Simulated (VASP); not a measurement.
## WS2: single point with PBEsol+D3(BJ)

System: WS2, a sheet with vacuum.

```xyz
3
Lattice="3.1238 0.0000 0.0000 -1.5619 2.7053 0.0000 0.0000 0.0000 30.0800" Properties=species:S:1:pos:R:3 pbc="T T T"
S     1.5619    0.9018    6.9975
S     1.5619    0.9018   10.1425
W     0.0000    1.8036    8.5700
```

```
Program             : VASP 6.6.1
Task                : single point
Functional          : PBEsol
Dispersion          : D3(BJ)
Potentials or basis : VASP PAW PBE potentials, release 64 (S, W_sv)
Cutoff              : 400 eV
k mesh              : 12 × 12 × 1
Occupations         : gaussian, width 0.03 eV
Spin                : no spin polarisation
```

```yaml
Largest_force: 0.020 eV/Å
Band_gap_on_the_k_mesh: 1.99 eV (least direct gap 2.04 eV)
Dispersion_energy_per_atom: -0.252 eV
```

Forces on the atoms (eV/Å):
```
S    0.000  0.000 -0.020
S    0.000  0.000  0.020
W    0.000  0.000  0.000
```

Levels at points of the mesh, in eV from the valence-band top:
```tsv
k point	band 11	band 12	band 13	band 14	band 15	band 16
(0.00, 0.00, 0.00)	-1.52	-1.52	-0.22	3.05	3.05	3.20
(0.50, 0.00, 0.00)	-2.26	-1.13	-0.99	3.11	3.48	4.10
```

Run time: 2.5 min on 1 thread of Intel(R) Xeon(R) Processor (Emerald Rapids), on a shared host, peak memory 0.28 GiB.

Caveat: the PAW data sets were made with another functional, which shifts forces and pressure a little; spin-orbit coupling is left out, which moves the levels of the heavy elements.
